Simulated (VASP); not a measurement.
In: single point with r2SCAN

In:

```
In
1.0
     3.02753    0.00000    0.00000
    -1.51376    2.62192    0.00000
     0.00000    0.00000    5.18672
In
2
Direct
  0.33333 0.66667 0.25000
  0.66667 0.33333 0.75000
```

This isn't the form of In at room conditions, which is tetragonal.

| Property | Result |
| --- | --- |
| Program | VASP 6.6.1 |
| Task | single point |
| Functional | r2SCAN |
| Potentials or basis | VASP PAW PBE potentials, release 64 (In_d) |
| Cutoff | 550 eV |
| k mesh | 8 × 8 × 4 |
| Occupations | methfessel-paxton, width 0.1 eV |
| Spin | no spin polarisation |
| Dipole correction | no |
| Further INCAR settings | ALGO = Normal; EDIFF = 1e-06; NBANDS = 20 |

```
Pressure               : 20.2 GPa
Band gap on the k mesh : zero (bands 13 and 14 overlap by 7.22 eV)
```

Stress tensor (GPa, compression positive):
```
19.93  0.00  0.00
 0.00 19.93  0.00
 0.00  0.00 20.75
```

Levels at points of the mesh, in eV from the Fermi level:
```csv
k point,band 10,band 11,band 12,band 13,band 14,band 15,band 16,band 17
"(0.00, 0.00, 0.00)",-15.18,-12.13,-5.37,-5.17,11.40,11.40,11.53,12.26
"(0.50, 0.00, 0.00)",-15.04,-5.51,-5.38,-0.02,0.64,0.85,3.16,5.24
"(0.00, 0.00, 0.50)",-15.29,-10.43,-10.43,2.93,2.93,12.54,12.54,12.64
"(0.50, 0.00, 0.50)",-15.05,-4.32,-4.32,-3.28,-3.28,7.19,7.19,7.23
```

Wall time 110 s on 1 thread of Intel Xeon 8481C, with other jobs on the host, peak memory 0.18 GiB.

Caveat: the cell stands under pressure; the PAW data sets were made with another functional, which shifts forces and pressure a little; spin-orbit coupling is left out, which moves the levels of the heavy elements.
